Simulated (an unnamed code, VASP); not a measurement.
## B in VASP and in the unnamed code

File INCAR:

```
  ALGO = Normal
  EDIFF = 1E-6
  EDIFFG = -0.01
  ENCUT = 600
  GGA = PE
  IBRION = 2
  ISIF = 3
  ISMEAR = -1
  LASPH = T
  LCHARG = F
  LREAL = F
  LWAVE = F
  NELM = 60
  NSW = 80
  PREC = Accurate
  SIGMA = 0.1
```

Contents of KPOINTS:

```
k-points
0
Gamma
  17 17 9
```

Contents of POSCAR:

```
B
1.0
    2.1005919712      0.0000000000      0.0000000000
   -1.0502959856      1.8191660100      0.0000000000
    0.0000000000      0.0000000000      3.4302666889
B
2
Direct
    0.3333333333      0.6666666667      0.2500000000
    0.6666666667      0.3333333333      0.7500000000
```

Input for the unnamed code:

```yaml
crystal:
  lattice:
    - [2.1005919712, 0.0, 0.0]
    - [-1.0502959856, 1.81916601, 0.0]
    - [0.0, 0.0, 3.4302666889]
  atoms:
    - { symbol: B, position: [0.3333333333, 0.6666666667, 0.25] }
    - { symbol: B, position: [0.6666666667, 0.3333333333, 0.75] }
hamiltonian:
  xc: pbe
  pseudopotentials:
    kind: paw
    paw:
      B: "pseudopotentials/B.paw"
basis:
  ecutwfc: 420
  fft_grid_basis: typed
kpoints:
  mp_grid: { grid: [17, 17, 9], shift: [0, 0, 0] }
magnetization:
  spin_polarized: false
scf:
  occupations: { method: fermi_dirac, width: 0.1 }
relax:
  max_steps: 60
  f_tol: 0.01
  cell: {}
```

Alike in both runs: task relaxation of cell and atoms; functional PBE; k mesh 17 × 17 × 9; occupations fermi-dirac, width 0.1 eV; no spin polarisation.

|  | VASP | unnamed code |
| --- | --- | --- |
| version | VASP 6.6.1 | unnamed code |
| potentials or method | VASP PAW PBE potentials, release 64 (B), cutoff 600 eV | plane waves (420 eV) with PAW, scalar-relativistic |
| valence electrons in the cell | 6 | 6 |

|  | VASP | unnamed code | unnamed code less VASP |
| --- | --- | --- | --- |
| relaxed volume (Å³/atom) | 7.81 | 11.66 | +3.851 |
| relaxed cell length with the largest relative difference (Å) | 6.137 | 9.159 | +3.0214 |

One of these differences is far larger than is usual between the two programs; its cause wasn't traced.

Noted on VASP's run: the volume moved by over 15 %.
